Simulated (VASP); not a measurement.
# FePt3 (P-6m2) in VASP: further runs

FePt3 is run at these levels: PBE; tasks: single point, relaxation of cell and atoms.

Program: VASP 6.6.1. These are calculated values, not measurements. Logs are shortened: lines on timing, memory, paths and dates and some standing lists are left out, and cuts for length are marked.

**1. The cell of the first run**

Symmetry: P-6m2, No. 187, hexagonal system. The conventional cell has a = 2.796 Å, b = 2.796 Å, c = 8.806 Å, α = 90.00°, β = 90.00°, γ = 120.00°. Fe (site symmetry -6m2) has 6 Pt at 2.73 Å and 6 Fe at 2.80 Å within 3.6 Å. Within 3.6 Å of Pt (site symmetry 3m) lie 3 Fe at 2.73 Å and 9 Pt at 2.73 to 2.80 Å. Pt (site symmetry -6m2) has 12 Pt at 2.73 to 2.80 Å within 3.6 Å.

**2. Single point, PBE, collinear spin, ferromagnetic start**

File INCAR:

```
SYSTEM = FePt3
PREC = Accurate
ENCUT = 520
EDIFF = 1E-7
ISMEAR = 0
SIGMA = 0.1
LREAL = .FALSE.
LASPH = .TRUE.
NELM = 150
ALGO = Normal
ISIF = 2
LWAVE = .FALSE.
LCHARG = .TRUE.
ISPIN = 2
MAGMOM = 4 0 0 0
LORBIT = 11
LMAXMIX = 4
GGA = PE
LELF = .TRUE.
LVHAR = .TRUE.
NBANDS = 31
```

File KPOINTS:

```
Automatic mesh
0
G
  6 6 2
  0 0 0
```

File POSCAR:

```
FePt3
1.0
    2.7962980100      0.0000000000      0.0000000000
   -1.3981490100      2.4216651100      0.0000000000
    0.0000000000      0.0000000000      8.8063698400
Fe Pt
1 3
Direct
    0.6666666700      0.3333333300      0.5000000000
    0.3333333300      0.6666666700      0.7500000000
    0.3333333300      0.6666666700      0.2500000000
    0.6666666700      0.3333333300      0.0000000000
```

Potentials or basis: VASP PAW PBE potentials, release 64 (Fe, Pt).

On the command line:

```
> cat potpaw_PBE.64/Fe/POTCAR potpaw_PBE.64/Pt/POTCAR > POTCAR
> mpirun -np 1 vasp_std > vasp.out
```

OUTCAR:

```text
SYSTEM = FePt3
   PREC = Accurate
   ENCUT = 520
   EDIFF = 1E-7
   ISMEAR = 0
   LREAL = .FALSE.
   LASPH = .TRUE.
   NELM = 150
   ISIF = 2
   ISPIN = 2
   LORBIT = 11
   GGA = PE

 ion  position               nearest neighbor table
   1  0.667  0.333  0.500-   2 2.73   3 2.73   2 2.73   3 2.73   2 2.73   3 2.73
   2  0.333  0.667  0.750-   1 2.73   4 2.73   1 2.73   4 2.73   1 2.73   4 2.73
   3  0.333  0.667  0.250-   1 2.73   4 2.73   1 2.73   4 2.73   1 2.73   4 2.73
   4  0.667  0.333  0.000-   2 2.73   3 2.73   2 2.73   3 2.73   2 2.73   3 2.73

  LATTYP: Found a hexagonal cell.
 ALAT       =     2.7962980100
 C/A-ratio  =     3.1492958935

  Lattice vectors:

 A1 = (   2.7962980100,   0.0000000000,   0.0000000000)
 A2 = (  -1.3981490100,   2.4216651100,   0.0000000000)
 A3 = (   0.0000000000,   0.0000000000,   8.8063698400)

Analysis of symmetry for initial positions (statically):
=====================================================================
 Subroutine PRICEL returns:
 Original cell was already a primitive cell.

 Routine SETGRP: Setting up the symmetry group for a
 hexagonal supercell.

 Subroutine GETGRP returns: Found 12 space group operations
 (whereof 12 operations were pure point group operations)
 out of a pool of 24 trial point group operations.

The static configuration has the point symmetry D_3h.

Analysis of symmetry for dynamics (positions and initial velocities):
=====================================================================
 Subroutine PRICEL returns:
 Original cell was already a primitive cell.

 Routine SETGRP: Setting up the symmetry group for a
 hexagonal supercell.

 Subroutine GETGRP returns: Found 12 space group operations
 (whereof 12 operations were pure point group operations)
 out of a pool of 24 trial point group operations.

The dynamic configuration has the point symmetry D_3h.

Analysis of structural, dynamic, and magnetic symmetry:
=====================================================================
 Subroutine PRICEL returns:
 Original cell was already a primitive cell.

 Routine SETGRP: Setting up the symmetry group for a
 hexagonal supercell.

 Subroutine GETGRP returns: Found 12 space group operations
 (whereof 12 operations were pure point group operations)
 out of a pool of 24 trial point group operations.

The overall configuration has the point symmetry D_3h.

 Subroutine INISYM returns: Found 12 space group operations
 (whereof 12 operations are pure point group operations),
 and found     1 'primitive' translations

----------------------------------------------------------------------------------------

                                     Primitive cell

  volume of cell :      59.6341

  direct lattice vectors                    reciprocal lattice vectors
     2.796298010  0.000000000  0.000000000     0.357615675  0.206469507  0.000000000
    -1.398149010  2.421665110  0.000000000     0.000000000  0.412939013  0.000000000
     0.000000000  0.000000000  8.806369840     0.000000000  0.000000000  0.113554168

  length of vectors
     2.796298010  2.796298010  8.806369840     0.412939013  0.412939013  0.113554168

  position of ions in fractional coordinates (direct lattice)
     0.666666670  0.333333330  0.500000000
     0.333333330  0.666666670  0.750000000
     0.333333330  0.666666670  0.250000000
     0.666666670  0.333333330  0.000000000

  ion indices of the primitive-cell ions
   primitive index   ion index
                 1           1
                 2           2
                 3           3
                 4           4

----------------------------------------------------------------------------------------

 KPOINTS: Automatic mesh

Automatic generation of k-mesh.
 Grid dimensions read from file:
 generate k-points for:    6    6    2

 Generating k-lattice:

  Cartesian coordinates                     Fractional coordinates (reciprocal lattice)
     0.059602612  0.034411585  0.000000000     0.166666667  0.000000000  0.000000000
     0.000000000  0.068823169  0.000000000     0.000000000  0.166666667  0.000000000
     0.000000000  0.000000000  0.056777084     0.000000000  0.000000000  0.500000000

  Length of vectors
     0.068823169  0.068823169  0.056777084

  Shift w.r.t. Gamma in fractional coordinates (k-lattice)
     0.000000000  0.000000000  0.000000000

 Subroutine IBZKPT returns following result:
 ===========================================

 Found     14 irreducible k-points:

 Following reciprocal coordinates:
            Coordinates               Weight
  0.000000  0.000000  0.000000      1.000000
  0.166667  0.000000  0.000000      6.000000
  0.333333  0.000000  0.000000      6.000000
  0.500000  0.000000  0.000000      3.000000
  0.166667  0.166667  0.000000      6.000000
  0.333333  0.166667  0.000000     12.000000
  0.333333  0.333333  0.000000      2.000000
  0.000000  0.000000  0.500000      1.000000
  0.166667  0.000000  0.500000      6.000000
  0.333333  0.000000  0.500000      6.000000
  0.500000  0.000000  0.500000      3.000000
  0.166667  0.166667  0.500000      6.000000
  0.333333  0.166667  0.500000     12.000000
  0.333333  0.333333  0.500000      2.000000
   k-points           NKPTS =     14   k-points in BZ     NKDIM =     14   number of bands    NBANDS=     31
   number of dos      NEDOS =    301   number of ions     NIONS =      4
   total plane-waves  NPLWV =  40320
   dimension x,y,z NGX =    24 NGY =   24 NGZ =   70
   dimension x,y,z NGXF=    48 NGYF=   48 NGZF=  140
   ions per type =               1   3
   NGX,Y,Z   is equivalent  to a cutoff of  14.27, 14.27, 13.21 a.u.
   NGXF,Y,Z  is equivalent  to a cutoff of  28.54, 28.54, 26.43 a.u.
 SYSTEM =  FePt3
   PREC   = accura    normal or accurate (medium, high low for compatibility)
   ISTART =      0    job   : 0-new  1-cont  2-samecut
   ICHARG =      2    charge: 1-file 2-atom 10-const
   ISPIN  =      2    spin polarized calculation?
   LNONCOLLINEAR =      F non collinear calculations
   LSORBIT =      F    spin-orbit coupling
   LASPH  =      T    aspherical Exc in radial PAW
   ENCUT  =  520.0 eV  38.22 Ry    6.18 a.u.   5.20  5.20 16.37*2*pi/ulx,y,z
   NELM   =    150;   NELMIN=  2; NELMDL= -5     # of ELM steps
   EDIFF  = 0.1E-06   stopping-criterion for ELM
   LREAL  =      F    real-space projection
   EDIFFG = 0.1E-05   stopping-criterion for IOM
   NSW    =      0    number of steps for IOM
   IBRION =     -1    ionic relax: 0-MD 1-quasi-New 2-CG
   NFREE  =      0    steps in history (QN), initial steepest desc. (CG)
   ISIF   =      2    stress and relaxation
   ISYM   =      2    0-nonsym 1-usesym 2-fastsym
   POTIM  = 0.5000    time-step for ionic-motion
   TEBEG  =    0.0;   TEEND  =   0.0 temperature during run
   PSTRESS=    0.0 pullay stress
   NELECT =      38.0000    total number of electrons
   NUPDOWN=      -1.0000    fix difference up-down
   EMIN   =  10.00;   EMAX   =-10.00  energy-range for DOS
   EFERMI =   0.00;   METHOD = LEGACY
   ISMEAR =     0;   SIGMA  =   0.10  broadening in eV -4-tet -1-fermi 0-gaus
   EFERMI_NEDOS =   21; number of points for ismear=-14 and -15
   IALGO  =     38    algorithm
   IMIX   =      4    mixing-type and parameters
     AMIX     =   0.40;   BMIX     =  1.00
     AMIX_MAG =   1.60;   BMIX_MAG =  1.00
  volume/ion in A,a.u.               =      14.91       100.61
  Fermi-wavevector in a.u.,A,eV,Ry     =   1.408763  2.662176 27.002294  1.984613
  Thomas-Fermi vector in A             =   2.530887
   LORBIT       =     11    0 simple, 1 ext, 2 COOP (PROOUT), +10 PAW based schemes
   GGA     = PE    functional components
   LHFCALC =     F    Hartree Fock is set to
   AEXX    =    0.0000 exact exchange contribution
   IVDW    =     0    specifies the selected vdW correction
   LEPSILON=     F    determine dielectric tensor
   LRPA    =     F    only Hartree local field effects (RPA)
 spin polarized calculation
 Gauss-broadening in eV      SIGMA  =   0.10
  energy-cutoff  :      520.00
  volume of cell :       59.63
 maximum number of plane-waves:      1625
 NGX is ok and might be reduce to    24

 number of electron      38.0000001 magnetization       3.3413348

 Free energy of the ion-electron system (eV)
  ---------------------------------------------------
  ext. energy  EPLUGINS =         0.00000000
  ---------------------------------------------------
  free energy    TOTEN  =       -26.68860835 eV

  energy without entropy =      -26.65849739  energy(sigma->0) =      -26.67355287

 E-fermi :   9.5324     XC(G=0): -13.0817

 val. band max:        9.5267635814   @ k =   0.1667   0.1667   0.0000
 cond. band min:       9.5486075241   @ k =   0.5000   0.0000   0.5000
 fundamental gap:      0.0218439427
 Fermi energy:         9.5323557175

 spin component 1

 k-point     1 :       0.0000    0.0000    0.0000
  band No.  band energies     occupation
      1      -0.2786      1.00000
      2       1.5499      1.00000
      3       2.0999      1.00000
      4       3.5157      1.00000
      5       5.6476      1.00000
      6       5.7972      1.00000
[... 23 lines left out ...]
     30      25.7388      0.00000
     31      27.7830      0.00000

 k-point     2 :       0.1667    0.0000    0.0000
  band No.  band energies     occupation
      1       0.6288      1.00000
      2       2.3995      1.00000
      3       2.8783      1.00000
      4       3.8441      1.00000
      5       4.9946      1.00000
      6       5.2886      1.00000
[... 23 lines left out ...]
     30      25.3195      0.00000
     31      25.8878      0.00000

 k-point     3 :       0.3333    0.0000    0.0000
  band No.  band energies     occupation
      1       2.3880      1.00000
      2       3.0726      1.00000
      3       3.2844      1.00000
      4       3.8622      1.00000
      5       4.3241      1.00000
      6       4.9739      1.00000
[... 363 lines left out ...]
     30      19.9296      0.00000
     31      22.7777      0.00000

 k-point    14 :       0.3333    0.3333    0.5000
  band No.  band energies     occupation
      1       3.8176      1.00000
      2       3.9819      1.00000
      3       4.2698      1.00000
      4       4.4970      1.00000
      5       4.5686      1.00000
      6       4.8374      1.00000
[... 23 lines left out ...]
     30      19.5741      0.00000
     31      19.7018      0.00000
 Fermi energy:         9.5323557175

 spin component 2

 k-point     1 :       0.0000    0.0000    0.0000
  band No.  band energies     occupation
      1      -0.2454      1.00000
      2       1.5761      1.00000
      3       2.1494      1.00000
      4       3.8217      1.00000
      5       5.7953      1.00000
      6       5.8798      1.00000
[... 23 lines left out ...]
     30      25.7307      0.00000
     31      27.7550      0.00000

 k-point     2 :       0.1667    0.0000    0.0000
  band No.  band energies     occupation
      1       0.6642      1.00000
      2       2.4367      1.00000
      3       2.9434      1.00000
      4       4.0488      1.00000
      5       5.1419      1.00000
      6       5.3682      1.00000
[... 23 lines left out ...]
     30      25.4305      0.00000
     31      26.2973      0.00000

 k-point     3 :       0.3333    0.0000    0.0000
  band No.  band energies     occupation
      1       2.4170      1.00000
      2       3.1569      1.00000
      3       3.3778      1.00000
      4       4.0297      1.00000
      5       4.4092      1.00000
      6       5.3873      1.00000
[... 363 lines left out ...]
     30      20.1723      0.00000
     31      23.0620      0.00000

 k-point    14 :       0.3333    0.3333    0.5000
  band No.  band energies     occupation
      1       3.8792      1.00000
      2       3.9844      1.00000
      3       4.3951      1.00000
      4       4.6612      1.00000
      5       4.7522      1.00000
      6       5.2746      1.00000
[... 23 lines left out ...]
     30      19.7713      0.00000
     31      20.1436      0.00000

------------------------ aborting loop because EDIFF is reached ----------------------------------------

  FORCE on cell =-STRESS in cart. coord.  units (eV):
  Direction    XX          YY          ZZ          XY          YZ          ZX
  --------------------------------------------------------------------------------------
  -------------------------------------------------------------------------------------
  Total       -0.7688829     -0.7688829      4.1500736      0.0000000     -0.0000000     -0.0000000
  in kB      -20.6574316    -20.6574315    111.4992426      0.0000000     -0.0000000     -0.0000000
  external PRESSURE =      23.3947932 kB  Pullay stress =       0.0000000 kB

 VOLUME and BASIS-vectors are now :
 -----------------------------------------------------------------------------
  energy-cutoff  :      520.00
  volume of cell :       59.63
      direct lattice vectors                 reciprocal lattice vectors
     2.796298010  0.000000000  0.000000000     0.357615675  0.206469507  0.000000000
    -1.398149010  2.421665110  0.000000000     0.000000000  0.412939013  0.000000000
     0.000000000  0.000000000  8.806369840     0.000000000  0.000000000  0.113554168

 POSITION                                       TOTAL-FORCE (eV/Angst)
 -----------------------------------------------------------------------------------
      1.39815      0.80722      4.40318         0.000000      0.000000      0.000000
     -0.00000      1.61444      6.60478        -0.000000      0.000000     -2.107605
     -0.00000      1.61444      2.20159         0.000000     -0.000000      2.107605
      1.39815      0.80722      0.00000         0.000000      0.000000      0.000000
 -----------------------------------------------------------------------------------
    total drift:                                0.000002     -0.000001      0.000000

  FREE ENERGIE OF THE ION-ELECTRON SYSTEM (eV)
  ---------------------------------------------------
  free  energy   TOTEN  =       -26.6886083499 eV

  energy  without entropy=      -26.6584973872  energy(sigma->0) =      -26.67355287

 total charge

# of ion       s       p       d       tot
------------------------------------------
    1        0.381   0.382   6.084   6.847
    2        0.659   0.605   8.037   9.300
    3        0.659   0.605   8.037   9.300
    4        0.646   0.612   8.096   9.354
--------------------------------------------------
tot          2.344   2.204  30.253  34.801

 magnetization (x)

# of ion       s       p       d       tot
------------------------------------------
    1        0.002  -0.005   3.024   3.021
    2       -0.006  -0.021   0.189   0.161
    3       -0.006  -0.021   0.189   0.161
    4       -0.010  -0.000  -0.003  -0.014
--------------------------------------------------
tot         -0.021  -0.047   3.397   3.329
```

It took 1.9 min on 1 thread of Intel Xeon Platinum 8259CL at 2.50GHz (Skylake/Cascade Lake), shared host; peak memory 0.24 GiB.

What came out:

```yaml
Free_energy: -26.6886 eV
Pressure: 2.3 GPa
Largest_force: 2.108 eV/Å
Net_moment: 3.34 μB per cell
Site_moments: Fe +3.02; Pt +0.16, -0.01 (each value once) μB
Valence_electrons_inside_the_program's_atomic_spheres: Fe 6.85; Pt 9.30, 9.35 (each value once)
```

Forces on the atoms (eV/Å):
```
Fe   0.000  0.000  0.000
Pt   0.000  0.000 -2.108
Pt   0.000  0.000  2.108
Pt   0.000  0.000  0.000
```

Stress tensor (GPa, compression positive):
```
-2.07  0.00  0.00
 0.00 -2.07  0.00
 0.00  0.00 11.15
```

Levels at points of the mesh, in eV from the Fermi level:
Spin up:
| k point | band 18 | band 19 | band 20 | band 21 | band 22 | band 23 | band 24 | band 25 | band 26 | band 27 |
| --- | --- | --- | --- | --- | --- | --- | --- | --- | --- | --- |
| (0.00, 0.00, 0.00) | -1.50 | -1.50 | -0.94 | -0.94 | -0.35 | -0.35 | -0.07 | 5.88 | 13.11 | 14.31 |
| (0.50, 0.00, 0.00) | -0.03 | 0.13 | 0.27 | 0.97 | 1.46 | 1.94 | 3.30 | 5.86 | 6.47 | 7.92 |
| (0.00, 0.00, 0.50) | -2.07 | -1.92 | -1.92 | -0.85 | -0.85 | -0.30 | -0.30 | 8.45 | 9.56 | 14.30 |
| (0.50, 0.00, 0.50) | -0.02 | 0.12 | 0.27 | 0.47 | 1.31 | 2.61 | 3.15 | 6.16 | 7.05 | 7.34 |
Spin down:
```tsv
k point	band 15	band 16	band 17	band 18	band 19	band 20	band 21	band 22
(0.00, 0.00, 0.00)	-1.19	-1.19	-0.72	-0.35	-0.35	-0.01	0.43	0.43
(0.50, 0.00, 0.00)	0.04	0.07	0.23	0.32	1.40	1.72	1.86	1.91
(0.00, 0.00, 0.50)	-2.01	-1.11	-1.11	-0.55	-0.55	-0.43	0.50	0.50
(0.50, 0.00, 0.50)	0.02	0.18	0.23	0.32	1.19	1.46	1.72	1.73
```

Caveat: the k points lie up to 0.43 Å⁻¹ apart; spin-orbit coupling is left out, which moves the levels of the heavy elements; forces of over 1 eV/Å act on the atoms, so gaps and moduli don't describe the material at rest.

**3. Single point, PBE, collinear spin, ferromagnetic start**

File INCAR:

```
ALGO = Normal
EDIFF = 1E-6
ENCUT = 520
GGA = PE
ISIF = 2
ISMEAR = 0
ISPIN = 2
LASPH = T
LCHARG = F
LMAXMIX = 4
LORBIT = 11
LREAL = F
LWAVE = F
MAGMOM = 4 0 0 0
NBANDS = 31
NELM = 150
PREC = Accurate
SIGMA = 0.1
```

File KPOINTS:

```
k-points
0
Gamma
  6 6 2
```

File POSCAR:

```
FePt3
1.0
    2.7493854351      0.0000000028      0.0000000000
   -1.3746927200      2.3810376301      0.0000000000
    0.0000000000      0.0000000000      9.1041261833
Fe Pt
1 3
Direct
    0.6666666667      0.3333333333      0.5000000000
    0.3333333333      0.6666666667      0.7318310795
    0.3333333333      0.6666666667      0.2681689205
    0.6666666667      0.3333333333      0.0000000000
```

Potentials or basis: VASP PAW PBE potentials, release 64 (Fe, Pt).

On the command line:

```
> cat potpaw_PBE.64/Fe/POTCAR potpaw_PBE.64/Pt/POTCAR > POTCAR
> mpirun -np 1 vasp_std > vasp.out
```

It took 94 s on 1 thread of Intel Xeon Platinum 8259CL at 2.50GHz (Skylake/Cascade Lake), shared host; peak memory 0.21 GiB.

Results (log left out):

* Free energy: -27.1112 eV
* Pressure: -0.5 GPa
* Net moment: 3.29 μB per cell
* Site moments: Fe +2.96; Pt +0.18, -0.04 (each value once) μB
* Valence electrons inside the program's atomic spheres: Fe 6.97; Pt 9.30, 9.22 (each value once)

Levels at points of the mesh, in eV from the Fermi level:
Spin up:
```
           k point  band 20  band 21  band 22  band 23  band 24  band 25
(0.00, 0.00, 0.00)    -0.82    -0.82    -0.23    -0.21    -0.21     5.39
(0.50, 0.00, 0.00)     0.91     1.32     1.61     2.13     3.63     6.32
(0.00, 0.00, 0.50)    -1.24    -0.70    -0.70    -0.18    -0.18     7.79
(0.50, 0.00, 0.50)     0.73     0.91     1.50     2.97     3.37     6.68
```
Spin down:
```tsv
k point	band 15	band 16	band 17	band 18	band 19	band 20	band 21	band 22	band 23	band 24
(0.00, 0.00, 0.00)	-1.25	-1.25	-0.65	-0.22	-0.22	-0.17	0.55	0.55	1.47	1.47
(0.50, 0.00, 0.00)	0.24	0.46	0.48	0.90	1.52	1.85	2.05	2.09	2.62	4.00
(0.00, 0.00, 0.50)	-1.52	-1.09	-1.09	-0.43	-0.37	-0.37	0.61	0.61	1.48	1.48
(0.50, 0.00, 0.50)	0.43	0.48	0.51	0.90	1.40	1.60	1.85	1.96	3.48	3.61
```

Caveat: the k points lie up to 0.44 Å⁻¹ apart; spin-orbit coupling is left out, which moves the levels of the heavy elements.

(Part 1 of 2 ends here.)
